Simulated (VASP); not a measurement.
Set up this calculation in VASP 6.6.1, as the native input.

- Task: single point
- Functional: PBEsol-based global hybrid with 25 % exact exchange
- Potentials or basis: VASP PAW PBE potentials, release 64 (B, As)
- Cutoff: 520 eV
- k mesh: 5 × 5 × 5
- Occupations: fermi-dirac, width 0.05 eV
- Spin: no spin polarisation
- Dipole correction: no
- Grid for exact exchange (PRECFOCK): Normal
- Share of exact exchange: 0.25
- Further INCAR settings: ALGO = Normal; EDIFF = 1e-06; NBANDS = 11

The system is BAs.

```
B As
1.0
     2.85957    0.00000    0.00000
     0.00000    2.85957    0.00000
     0.00000    0.00000    2.85957
B As
1 1
Cartesian
  1.4298 1.4298 1.4298
  0.0000 0.0000 0.0000
```

The input as run:

POSCAR

```
BAs
1.0
    2.8595680253      0.0000000000      0.0000000000
    0.0000000000      2.8595680253      0.0000000000
    0.0000000000      0.0000000000      2.8595680253
B As
1 1
Direct
    0.5000000000      0.5000000000      0.5000000000
    0.0000000000      0.0000000000      0.0000000000
```

INCAR.step1

```
ALGO = Normal
EDIFF = 1E-5
ENCUT = 520
GGA = PE
ISIF = 2
ISMEAR = -1
LASPH = True
LREAL = False
LWAVE = True
NBANDS = 11
NELM = 100
PREC = Accurate
SIGMA = 0.05
```

INCAR.step2

```
AEXX = 0.25
ALGO = Normal
EDIFF = 1E-6
ENCUT = 520
GGA = PS
ISIF = 2
ISMEAR = -1
ISTART = 1
LASPH = True
LCHARG = True
LELF = True
LHFCALC = True
LREAL = False
LVHAR = True
LWAVE = False
NBANDS = 11
NELM = 100
PREC = Accurate
PRECFOCK = Normal
SIGMA = 0.05
```

KPOINTS

```
k-points
0
Gamma
  5 5 5
```

Potentials or basis: VASP PAW PBE potentials, release 64 (B, As).

Run with:

```bash
$ cat potpaw_PBE.64/B/POTCAR potpaw_PBE.64/As/POTCAR > POTCAR
$ cp INCAR.step1 INCAR
$ mpirun -np 1 vasp_std > vasp.out
$ cp INCAR.step2 INCAR
$ mpirun -np 1 vasp_std > vasp.out
```

Results of the run:

```
Pressure               : -0.4 GPa
Band gap on the k mesh : zero (bands 4 and 5 overlap by 4.70 eV)
```

Caveat: the k points lie up to 0.44 Å⁻¹ apart, too coarse for converged energies and pressures of a metal; the PAW data sets were made with another functional, which shifts forces and pressure a little.

Wall time 43 s on 1 thread of Intel(R) Xeon(R) 6975P-C (Granite Rapids), on a shared host, peak memory 0.14 GiB.
